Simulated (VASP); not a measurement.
Crystal: Mg2BeS3.

```
CELL_PARAMETERS angstrom
-1.96910 5.83941 2.77049
1.96910 -5.83941 2.77049
1.96910 5.83941 -2.77049
ATOMIC_POSITIONS crystal
Mg 0.42683 0.26013 0.16670
Mg 0.09344 0.26013 0.83330
Be 0.72944 0.22944 0.50000
S 0.33632 0.00414 0.33218
S 0.67196 0.00414 0.66782
S 0.00101 0.00101 0.00000
```

```yaml
Program: VASP 6.6.1
Task: relaxation of cell and atoms
Functional: PBEsol
Potentials_or_basis: VASP PAW PBE potentials, release 64 (Mg, Be, S)
Cutoff: 600 eV
k_mesh: 6 × 6 × 6
Occupations: fermi-dirac, width 0.03 eV
Spin: no spin polarisation
```

At the start: pressure -3.2 GPa; volume 21.24 Å³/atom.

Where does the relaxation end?

Over 13 steps the energy falls by 147.6 meV/atom and the volume is 19.45 Å³/atom (-8.4 %); space group Imm2 (No. 44, to 0.1 Å) before and after.

The path:
```tsv
step	energy change (eV)	largest force (eV/Å)	pressure (GPa)	volume (Å³)
1	0.0000	1.8530	-3.19	127.42
2	-0.5084	1.4783	-0.45	119.78
3	-0.6963	0.7244	4.76	110.78
4	-0.7079	0.9106	3.50	112.57
5	-0.8563	0.2833	-0.09	117.30
6	-0.8577	0.2814	0.17	116.89
7	-0.8759	0.1716	-0.26	117.38
8	-0.8796	0.1208	-0.52	117.72
9	-0.8843	0.0694	0.19	116.43
10	-0.8843	0.0696	0.18	116.43
11	-0.8856	0.0185	0.03	116.66
12	-0.8857	0.0172	-0.02	116.74
13	-0.8858	0.0051	0.00	116.70
```

Final structure:
```
CELL_PARAMETERS angstrom
-1.87389 5.71015 2.72660
1.87389 -5.71015 2.72660
1.87389 5.71015 -2.72660
ATOMIC_POSITIONS crystal
Mg 0.41071 0.24904 0.16167
Mg 0.08737 0.24904 0.83833
Be 0.74678 0.24678 0.50000
S 0.37730 0.02928 0.34803
S 0.68125 0.02928 0.65197
S 0.95559 0.95559 0.00000
```

Caveat: the PAW data sets were made with another functional, which shifts forces and pressure a little.

Time and hardware: the PBEsol cell relaxation behind this (6 atoms in its input) took 40 min of wall time on one MPI rank of virtual AMD Turin. Launch command: `mpirun -np 1 vasp_std > vasp.out`. The host was shared with other jobs.
